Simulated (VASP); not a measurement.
## Au: single point with PBE+D3(BJ)

System: Au, a slab with vacuum.

```
CELL_PARAMETERS angstrom
2.89399 0.00000 0.00000
-1.44699 2.50627 0.00000
0.00000 0.00000 28.63802
ATOMIC_POSITIONS crystal
Au 0.00000 0.00000 0.24443
Au 0.66667 0.33333 0.32841
Au 0.33333 0.66667 0.41215
```

```json
{"Program": "VASP 6.6.1", "Task": "single point", "Functional": "PBE", "Dispersion": "D3(BJ)", "Potentials or basis": "VASP PAW PBE potentials, release 64 (Au)", "Cutoff": "400 eV", "k mesh": "15 × 15 × 1", "Occupations": "methfessel-paxton, width 0.1 eV", "Spin": "no spin polarisation", "Dipole correction": "yes", "Further INCAR settings": "ALGO = Normal; EDIFF = 1e-06; NBANDS = 24; NELMDL = -8"}
```

```yaml
Largest_force: 0.025 eV/Å
Band_gap_on_the_k_mesh: zero (an odd number of electrons rules out a gap without spin polarisation)
Dispersion_energy_per_atom: -0.446 eV
```

Forces in eV/Å, atoms in the order of the input:
```
Au   0.000  0.000  0.008
Au   0.000  0.000 -0.025
Au   0.000  0.000  0.017
```

Levels at points of the mesh, in eV from the Fermi level:
```
           k point  band 15  band 16  band 17  band 18  band 19  band 20
(0.00, 0.00, 0.00)    -2.38    -1.92    -1.92    -1.57     0.39     4.65
```

Wall time 120 s on 1 thread of Intel Xeon 8481C, with other jobs on the host, peak memory 0.28 GiB.

Caveat: spin-orbit coupling is left out, which moves the levels of the heavy elements.
